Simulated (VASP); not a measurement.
Crystal: YGa3As2.

```
Y Ga As
1.0
     4.37234    0.00000    0.00000
     0.00000    4.37234    0.00000
     0.00000    0.00000    6.18342
Y Ga As
1 3 2
Direct
  0.50000 0.50000 0.00000
  0.00000 0.00000 0.00000
  0.50000 0.50000 0.50000
  0.00000 0.00000 0.50000
  0.50000 0.00000 0.75000
  0.00000 0.50000 0.25000
```

```yaml
Program: VASP 6.6.1
Task: relaxation of cell and atoms
Functional: PBE
Potentials_or_basis: VASP PAW PBE potentials, release 64 (Y_sv, Ga_d, As_d)
Cutoff: 510 eV
k_mesh: 4 × 4 × 4
Occupations: gaussian, width 0.1 eV
Spin: no spin polarisation
```

At the start: pressure 14.5 GPa; volume 19.70 Å³/atom.

Task: How do energy, volume and symmetry change on relaxing?

Result: Over 25 steps the energy falls by 245.6 meV/atom and the volume is 24.92 Å³/atom (+26.5 %); space group P-4m2 (No. 115, to 0.1 Å) before and after.

Step by step:
```csv
step,energy change (eV),largest force (eV/Å),pressure (GPa),volume (Å³)
1,0.0000,1.5392,14.46,118.21
2,-1.1512,0.2333,-1.18,151.31
3,-1.1696,0.1054,0.16,146.56
4,-1.1696,0.1231,-0.04,147.17
5,-1.1776,0.1332,-0.06,147.41
6,-1.2059,0.1868,-0.10,148.09
7,-1.2788,0.2433,-0.28,149.25
8,-1.4192,0.2761,-0.95,150.81
9,-1.1722,0.3001,-1.22,151.10
10,-1.4437,0.2526,-1.02,151.07
11,-1.4470,0.2461,-1.09,151.16
12,-1.4562,0.2068,-0.82,150.10
13,-1.4610,0.1631,-0.47,148.87
14,-1.4612,0.1531,-0.38,148.58
15,-1.4647,0.1295,-0.20,148.17
16,-1.4677,0.0887,0.12,147.44
17,-1.4679,0.0777,0.21,147.23
18,-1.4688,0.0785,0.14,147.58
19,-1.4704,0.0820,-0.05,148.59
20,-1.4696,0.0896,-0.40,150.62
21,-1.4707,0.0848,-0.16,149.25
22,-1.4717,0.0653,-0.07,149.20
23,-1.4726,0.0280,0.08,149.13
24,-1.4726,0.0199,0.11,149.12
25,-1.4733,0.0121,0.03,149.54
```

Final structure:
```
Y Ga As
1.0
     4.37955    0.00000    0.00000
     0.00000    4.37955    0.00000
     0.00000    0.00000    7.79653
Y Ga As
1 3 2
Direct
  0.50000 0.50000 0.00000
  0.00000 0.00000 0.00000
  0.50000 0.50000 0.50000
  0.00000 0.00000 0.50000
  0.50000 0.00000 0.76996
  0.00000 0.50000 0.23004
```

Caveat: the volume moved by over 15 % at a fixed basis, so the end points are rough.

Run time: the PBE cell relaxation behind this (6 atoms in its input) took 39 min (wall time) on one MPI rank of Intel Xeon Platinum 8259CL (Skylake/Cascade Lake). The command was `mpirun -np 1 vasp_std > vasp.out`. The host was shared with other jobs, which can slow a run.
